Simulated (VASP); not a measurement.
CoO:

```
CELL_PARAMETERS angstrom
0.00000 2.13150 2.13150
2.13150 0.00000 2.13150
2.13150 2.13150 0.00000
ATOMIC_POSITIONS crystal
Co 0.00000 0.00000 0.00000
O 0.50000 0.50000 0.50000
```

Program: VASP 6.6.1. Alike in all runs: task single point; level r2SCAN; potentials or basis VASP PAW PBE potentials, release 64 (Co, O); cell as given; k mesh 7 × 7 × 7; cutoff (eV) 660; smearing methfessel-paxton 0.05 eV.

Q: Order these runs on this cell by their pressure, lowest first.
A. spin collinear; fixed moment (μB) 0.8
B. spin collinear; fixed moment (μB) 1.5
C. spin collinear, ferromagnetic start; fixed moment (μB) 3.0

A: A (-22.1 GPa), B (-17.3 GPa), C (-8.0 GPa).

Caveats: all runs use coarse meshes; the PAW data sets were made with another functional, which shifts forces and pressure a little; the total moment is fixed, so each spin has its own Fermi level and the state may be an excited one; a cell with one magnetic atom can't hold antiferromagnetic order, which such compounds often take.

Run times: 3 timed runs behind this (r2SCAN single point; inputs of 2 atoms) took 47 s to 1.7 min of wall time each, on one MPI rank of Intel Xeon 8481C. Launch command: `mpirun -np 1 vasp_std > vasp.out`. The hosts were shared with other jobs, which can slow a run.
